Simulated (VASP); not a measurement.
A run of VASP 6.6.1:

The input POSCAR:

```
Mg3Sb2
1.0
    4.6144003306      0.0000000000      0.0000000000
   -2.3072001653      3.9961879095      0.0000000000
    0.0000000000      0.0000000000      7.3121077141
Mg Sb
3 2
Direct
    0.3333333333      0.6666666667      0.6336636217
    0.6666666667      0.3333333333      0.3663363783
    0.0000000000      0.0000000000      0.0000000000
    0.3333333333      0.6666666667      0.2287383463
    0.6666666667      0.3333333333      0.7712616537
```

INCAR.step1

```
SYSTEM = Mg3Sb2
  PREC = Accurate
  ENCUT = 660
  ISMEAR = 0
  SIGMA = 0.02
  LREAL = .FALSE.
  LASPH = .TRUE.
  NELM = 120
  GGA = PE
  ALGO = Normal
  EDIFF = 1E-5
  LWAVE = .TRUE.
  LCHARG = .FALSE.
  GGA_COMPAT = .FALSE.
  IBRION = 2
  ISIF = 3
  EDIFFG = -0.005
  NELMIN = 4
  NSW = 100
```

The input INCAR.step2:

```
SYSTEM = Mg3Sb2
  PREC = Accurate
  ENCUT = 660
  EDIFF = 1E-7
  ISMEAR = 0
  SIGMA = 0.02
  LREAL = .FALSE.
  LASPH = .TRUE.
  NELM = 120
  ALGO = Normal
  ISIF = 4
  LWAVE = .FALSE.
  LCHARG = .FALSE.
  METAGGA = R2SCAN
  LMIXTAU = .TRUE.
  IBRION = 2
  NSW = 50
  EDIFFG = -0.01
  ISTART = 1
  GGA_COMPAT = .FALSE.
  NELMIN = 4
```

KPOINTS

```
regular mesh
0
G
  6 6 4
  0 0 0
```

Potentials or basis: VASP PAW PBE potentials, release 64 (Mg, Sb).

Launch:

```sh
$ cat potpaw_PBE.64/Mg/POTCAR potpaw_PBE.64/Sb/POTCAR > POTCAR
$ cp INCAR.step1 INCAR
$ mpirun -np 1 vasp_std > vasp.out
$ cp INCAR.step2 INCAR
$ mpirun -np 1 vasp_std > vasp.out
```

Hardware: 1 thread of Oxide Virtual Turin-like Processor (shared host).

Task: Estimate the wall time of this run.

Result: It took 22 min on 1 thread of Oxide Virtual Turin-like Processor (shared host), peak memory 0.35 GiB. Counts: k points 24, ion steps 5.
